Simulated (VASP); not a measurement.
# BeH2 (C2/m) in VASP: single point with PBE

Aim: the single point of BeH2 with PBE.

All numbers are computed with VASP 6.6.1; they aren't measurements. Logs are shortened: lines on timing, memory, paths and dates and some standing lists are left out, and cuts for length are marked.

### Step 1. The cell of the first run

It takes space group C2/m (No. 12, monoclinic). Conventional cell: a = 9.129 Å, b = 2.226 Å, c = 6.872 Å, α = 90.00°, β = 122.71°, γ = 90.00°. Be (site symmetry m) has 5 H at 1.46 to 1.71 Å within 2.0 Å. H (site symmetry m) has 2 Be at 1.47 Å within 2.0 Å. H (site symmetry m) has 3 Be at 1.46 to 1.71 Å within 2.0 Å.

The cell was generated, and may not be a known phase.

### Step 2. Single point, PBE

Contents of INCAR:

```
  PREC = Accurate
  ENCUT = 600
  EDIFF = 1E-6
  ISMEAR = 0
  SIGMA = 0.15
  LREAL = False
  LASPH = True
  NELM = 120
  ALGO = Normal
  ISIF = 2
  LWAVE = False
  LCHARG = False
  GGA = PE
  NBANDS = 13
  GGA_COMPAT = False
```

Contents of KPOINTS:

```
Automatic mesh
0
Gamma
  5 5 2
```

Contents of POSCAR:

```
BeH2
1.0
    4.5467004318     -1.1131474461     -0.4034741951
    4.5467004318      1.1131474461     -0.4034741951
   -3.1873019214      0.0000000000      6.0879300302
Be H
2 4
Direct
    0.7456179236      0.7456179236      0.3531827422
    0.2543820764      0.2543820764      0.6468172578
    0.2097992714      0.2097992714      0.1927610063
    0.6255729730      0.6255729730      0.4321910675
    0.3744270270      0.3744270270      0.5678089325
    0.7902007286      0.7902007286      0.8072389937
```

Potentials or basis: VASP PAW PBE potentials, release 64 (Be, H).

Launch:

```
> cat potpaw_PBE.64/Be/POTCAR potpaw_PBE.64/H/POTCAR > POTCAR
> mpirun -np 1 vasp_std > vasp.out
```

OUTCAR:

```text
PREC = Accurate
   ENCUT = 600
   EDIFF = 1E-6
   ISMEAR = 0
   LREAL = False
   LASPH = True
   NELM = 120
   ISIF = 2
   GGA = PE

 ion  position               nearest neighbor table
   1  0.746  0.746  0.353-   4 1.46   3 1.47   3 1.47   2 2.27   2 2.27
   2  0.254  0.254  0.647-   5 1.46   6 1.47   6 1.47   1 2.27   1 2.27
   3  0.210  0.210  0.193-   1 1.47   1 1.47
   4  0.626  0.626  0.432-   1 1.46
   5  0.374  0.374  0.568-   2 1.46
   6  0.790  0.790  0.807-   2 1.47   2 1.47

  LATTYP: Found a base centered monoclinic cell.
 ALAT       =     9.1291349519
 B/A-ratio  =     0.2438670152
 C/A-ratio  =     0.7527340735
 COS(beta)  =    -0.5403166893

  Lattice vectors:

 A1 = (   4.5467004318,  -1.1131474461,  -0.4034741951)
 A2 = (   4.5467004318,   1.1131474461,  -0.4034741951)
 A3 = (  -3.1873019214,   0.0000000000,   6.0879300302)

Analysis of symmetry for initial positions (statically):
=====================================================================
 Subroutine PRICEL returns:
 Original cell was already a primitive cell.

 Routine SETGRP: Setting up the symmetry group for a
 base centered monoclinic supercell.

 Subroutine GETGRP returns: Found  4 space group operations
 (whereof  4 operations were pure point group operations)
 out of a pool of  4 trial point group operations.

The static configuration has the point symmetry C_2h.

Analysis of symmetry for dynamics (positions and initial velocities):
=====================================================================
 Subroutine PRICEL returns:
 Original cell was already a primitive cell.

 Routine SETGRP: Setting up the symmetry group for a
 base centered monoclinic supercell.

 Subroutine GETGRP returns: Found  4 space group operations
 (whereof  4 operations were pure point group operations)
 out of a pool of  4 trial point group operations.

The dynamic configuration has the point symmetry C_2h.

 Subroutine INISYM returns: Found  4 space group operations
 (whereof  4 operations are pure point group operations),
 and found     1 'primitive' translations

----------------------------------------------------------------------------------------

                                     Primitive cell

  volume of cell :      58.7608

  direct lattice vectors                    reciprocal lattice vectors
     4.546700432 -1.113147446 -0.403474195     0.115327916 -0.449176793  0.060379289
     4.546700432  1.113147446 -0.403474195     0.115327916  0.449176793  0.060379289
    -3.187301921  0.000000000  6.087930030     0.015286588  0.000000000  0.172262652

  length of vectors
     4.698337310  4.698337310  6.871810940     0.467660110  0.467660110  0.172939588

  position of ions in fractional coordinates (direct lattice)
     0.745617924  0.745617924  0.353182742
     0.254382076  0.254382076  0.646817258
     0.209799271  0.209799271  0.192761006
     0.625572973  0.625572973  0.432191067
     0.374427027  0.374427027  0.567808933
     0.790200729  0.790200729  0.807238994

  ion indices of the primitive-cell ions
   primitive index   ion index
                 1           1
                 2           2
                 3           3
                 4           4
                 5           5
                 6           6

----------------------------------------------------------------------------------------

 KPOINTS: Automatic mesh

Automatic generation of k-mesh.
 Grid dimensions read from file:
 generate k-points for:    5    5    2

 Generating k-lattice:

  Cartesian coordinates                     Fractional coordinates (reciprocal lattice)
     0.023065583 -0.089835359  0.012075858     0.200000000 -0.000000000  0.000000000
     0.023065583  0.089835359  0.012075858    -0.000000000  0.200000000  0.000000000
     0.007643294  0.000000000  0.086131326     0.000000000  0.000000000  0.500000000

  Length of vectors
     0.093532022  0.093532022  0.086469794

  Shift w.r.t. Gamma in fractional coordinates (k-lattice)
     0.000000000  0.000000000  0.000000000

 Subroutine IBZKPT returns following result:
 ===========================================

 Found     18 irreducible k-points:

 Following reciprocal coordinates:
            Coordinates               Weight
  0.000000  0.000000  0.000000      1.000000
  0.200000 -0.000000  0.000000      4.000000
  0.400000 -0.000000  0.000000      4.000000
  0.200000  0.200000  0.000000      2.000000
  0.400000  0.200000 -0.000000      4.000000
 -0.400000  0.200000  0.000000      4.000000
[... 10 lines left out ...]
  0.400000  0.400000  0.500000      2.000000
 -0.400000  0.400000  0.500000      2.000000
   k-points           NKPTS =     18   k-points in BZ     NKDIM =     18   number of bands    NBANDS=     13
   number of dos      NEDOS =    301   number of ions     NIONS =      6
   total plane-waves  NPLWV =  89600
   dimension x,y,z NGX =    40 NGY =   40 NGZ =   56
   dimension x,y,z NGXF=    80 NGYF=   80 NGZF=  112
   ions per type =               2   4
   NGX,Y,Z   is equivalent  to a cutoff of  14.15, 14.15, 13.55 a.u.
   NGXF,Y,Z  is equivalent  to a cutoff of  28.31, 28.31, 27.10 a.u.
 SYSTEM =  unknown system
   PREC   = accura    normal or accurate (medium, high low for compatibility)
   ISTART =      0    job   : 0-new  1-cont  2-samecut
   ICHARG =      2    charge: 1-file 2-atom 10-const
   ISPIN  =      1    spin polarized calculation?
   LNONCOLLINEAR =      F non collinear calculations
   LSORBIT =      F    spin-orbit coupling
   LASPH  =      T    aspherical Exc in radial PAW
   ENCUT  =  600.0 eV  44.10 Ry    6.64 a.u.   9.38  9.38 13.72*2*pi/ulx,y,z
   NELM   =    120;   NELMIN=  2; NELMDL= -5     # of ELM steps
   EDIFF  = 0.1E-05   stopping-criterion for ELM
   LREAL  =      F    real-space projection
   EDIFFG = 0.1E-04   stopping-criterion for IOM
   NSW    =      0    number of steps for IOM
   IBRION =     -1    ionic relax: 0-MD 1-quasi-New 2-CG
   NFREE  =      0    steps in history (QN), initial steepest desc. (CG)
   ISIF   =      2    stress and relaxation
   ISYM   =      2    0-nonsym 1-usesym 2-fastsym
   POTIM  = 0.5000    time-step for ionic-motion
   TEBEG  =    0.0;   TEEND  =   0.0 temperature during run
   PSTRESS=    0.0 pullay stress
   NELECT =       8.0000    total number of electrons
   NUPDOWN=      -1.0000    fix difference up-down
   EMIN   =  10.00;   EMAX   =-10.00  energy-range for DOS
   EFERMI =   0.00;   METHOD = LEGACY
   ISMEAR =     0;   SIGMA  =   0.15  broadening in eV -4-tet -1-fermi 0-gaus
   EFERMI_NEDOS =   21; number of points for ismear=-14 and -15
   IALGO  =     38    algorithm
   IMIX   =      4    mixing-type and parameters
     AMIX     =   0.40;   BMIX     =  1.00
     AMIX_MAG =   1.60;   BMIX_MAG =  1.00
  volume/ion in A,a.u.               =       9.79        66.09
  Fermi-wavevector in a.u.,A,eV,Ry     =   0.842188  1.591504  9.650340  0.709280
  Thomas-Fermi vector in A             =   1.956854
   LORBIT       =      0    0 simple, 1 ext, 2 COOP (PROOUT), +10 PAW based schemes
   GGA     = PE    functional components
   LHFCALC =     F    Hartree Fock is set to
   AEXX    =    0.0000 exact exchange contribution
   IVDW    =     0    specifies the selected vdW correction
   LEPSILON=     F    determine dielectric tensor
   LRPA    =     F    only Hartree local field effects (RPA)
 non-spin polarized calculation
 Gauss-broadening in eV      SIGMA  =   0.15
  energy-cutoff  :      600.00
  volume of cell :       58.76
 maximum number of plane-waves:      1981
 NGX is ok and might be reduce to    40
   NGX = 19   NGY = 19   NGZ = 27

 number of electron       8.0000000 magnetization

 Free energy of the ion-electron system (eV)
  ---------------------------------------------------
  ext. energy  EPLUGINS =         0.00000000
  ---------------------------------------------------
  free energy    TOTEN  =       -20.42163183 eV

  energy without entropy =      -20.42163183  energy(sigma->0) =      -20.42163183

 E-fermi :  -0.7975     XC(G=0):  -6.9515

 val. band max:       -1.4930496357   @ k =  -0.2000   0.2000   0.5000
 cond. band min:       0.9160479598   @ k =   0.0000   0.0000   0.0000
 fundamental gap:      2.4090975955
 Fermi energy:        -0.7974758476

 k-point     1 :       0.0000    0.0000    0.0000
  band No.  band energies     occupation
      1     -10.4052      2.00000
      2      -6.3402      2.00000
      3      -5.4196      2.00000
      4      -5.0749      2.00000
      5       0.9160      0.00000
      6       4.0795      0.00000
      7       4.9941      0.00000
      8       6.4282      0.00000
      9       7.3708      0.00000
     10      11.1389      0.00000
     11      11.4138      0.00000
     12      13.4754      0.00000
     13      14.3623      0.00000

 k-point     2 :       0.2000   -0.0000    0.0000
  band No.  band energies     occupation
      1      -9.4951      2.00000
      2      -5.6715      2.00000
      3      -4.4260      2.00000
      4      -4.1709      2.00000
      5       2.2468      0.00000
      6       4.4408      0.00000
      7       6.0046      0.00000
      8       6.5432      0.00000
      9       8.5144      0.00000
     10       9.1574      0.00000
     11      11.3639      0.00000
     12      11.7256      0.00000
     13      12.1547      0.00000
[... 225 lines left out ...]
 k-point    17 :       0.4000    0.4000    0.5000
  band No.  band energies     occupation
      1     -10.1057      2.00000
      2      -6.7957      2.00000
      3      -5.7748      2.00000
      4      -5.1538      2.00000
      5       1.5443      0.00000
      6       3.5838      0.00000
      7       5.4567      0.00000
      8       7.6080      0.00000
      9       9.5860      0.00000
     10      10.2054      0.00000
     11      11.7042      0.00000
     12      13.3667      0.00000
     13      13.4197      0.00000

 k-point    18 :      -0.4000    0.4000    0.5000
  band No.  band energies     occupation
      1      -9.2143      2.00000
      2      -6.1175      2.00000
      3      -4.7269      2.00000
      4      -4.1746      2.00000
      5       2.5457      0.00000
      6       4.0836      0.00000
      7       6.2309      0.00000
      8       7.4080      0.00000
      9       9.7741      0.00000
     10      10.5097      0.00000
     11      10.9042      0.00000
     12      11.1785      0.00000
     13      12.7921      0.00000

------------------------ aborting loop because EDIFF is reached ----------------------------------------

  FORCE on cell =-STRESS in cart. coord.  units (eV):
  Direction    XX          YY          ZZ          XY          YZ          ZX
  --------------------------------------------------------------------------------------
  -------------------------------------------------------------------------------------
  Total        0.1314553     -0.0087621      0.2076350      0.0000000      0.0000000      0.0291843
  in kB        3.5842713     -0.2389086      5.6613928      0.0000000      0.0000000      0.7957405
  external PRESSURE =       3.0022518 kB  Pullay stress =       0.0000000 kB

 VOLUME and BASIS-vectors are now :
 -----------------------------------------------------------------------------
  energy-cutoff  :      600.00
  volume of cell :       58.76
      direct lattice vectors                 reciprocal lattice vectors
     4.546700432 -1.113147446 -0.403474195     0.115327916 -0.449176793  0.060379289
     4.546700432  1.113147446 -0.403474195     0.115327916  0.449176793  0.060379289
    -3.187301921  0.000000000  6.087930030     0.015286588  0.000000000  0.172262652

 POSITION                                       TOTAL-FORCE (eV/Angst)
 -----------------------------------------------------------------------------------
      5.65450      0.00000      1.54848         0.043343      0.000000     -0.063748
      0.25160      0.00000      3.73251        -0.043343      0.000000      0.063748
      1.29340      0.00000      1.00422        -0.026305      0.000000     -0.021029
      4.31106      0.00000      2.12634        -0.034716      0.000000     -0.013333
      1.59504      0.00000      3.15464         0.034716      0.000000      0.013333
      4.61270      0.00000      4.27676         0.026305      0.000000      0.021029
 -----------------------------------------------------------------------------------
    total drift:                               -0.000000     -0.000000      0.000000

  FREE ENERGIE OF THE ION-ELECTRON SYSTEM (eV)
  ---------------------------------------------------
  free  energy   TOTEN  =       -20.4216318288 eV

  energy  without entropy=      -20.4216318288  energy(sigma->0) =      -20.42163183
```

Run time: 35 s. Hardware: 1 thread of Intel Xeon 8481C, shared host; peak memory 0.26 GiB.

Results:

| Item | Value |
| --- | --- |
| Free energy | -20.4216 eV |
| Pressure | 0.3 GPa |
| Largest force | 0.077 eV/Å |
| Band gap on the k mesh | 2.41 eV (least direct gap 4.06 eV) |

Forces on the atoms (eV/Å):
```
Be   0.043  0.000 -0.064
Be  -0.043  0.000  0.064
H   -0.026  0.000 -0.021
H   -0.035  0.000 -0.013
H    0.035  0.000  0.013
H    0.026  0.000  0.021
```

Caveat: the k points lie up to 0.59 Å⁻¹ apart.
